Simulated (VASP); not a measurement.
**CaO: single point with PBE**

CaO:

```
Ca O
1.0
     3.93210    0.00000    0.00000
    -1.96605    3.40530    0.00000
     0.00000    0.00000    4.92839
Ca O
2 2
Direct
  0.33333 0.66667 0.75000
  0.66667 0.33333 0.25000
  0.33333 0.66667 0.25000
  0.66667 0.33333 0.75000
```

This cell differs from its parent crystal: strain -0.015 along x and y, +0.030 along z.

* Program: VASP 6.6.1
* Task: single point
* Functional: PBE
* Potentials or basis: VASP PAW PBE potentials, release 64 (Ca_sv, O)
* Cutoff: 520 eV
* k mesh: 9 × 9 × 6
* Occupations: gaussian, width 0.05 eV
* Spin: no spin polarisation

The pressure is 1.6 GPa. The band gap on the k mesh is 3.27 eV.

Stress tensor (GPa, compression positive):
```
 3.35  0.00  0.00
 0.00  3.35  0.00
 0.00  0.00 -1.91
```

Levels at points of the mesh, in eV from the valence-band top:
```csv
k point,band 12,band 13,band 14,band 15,band 16,band 17,band 18,band 19,band 20,band 21
"(0.00, 0.00, 0.00)",-1.16,-1.16,-1.13,-1.13,0.00,3.27,6.30,6.30,7.42,7.69
"(0.00, 0.00, 0.50)",-1.47,-1.23,-1.23,-1.23,-1.23,5.12,5.12,7.77,7.77,7.77
```

It took 34 s on 1 thread of Intel(R) Xeon(R) 6975P-C (Granite Rapids), with other jobs on the host, peak memory 0.22 GiB.

Caveat: the cell differs from its parent crystal (strain -0.015 along x and y, +0.030 along z); the stress differs along the axes, from -2 to 3 GPa. A k mesh can miss the band edges.
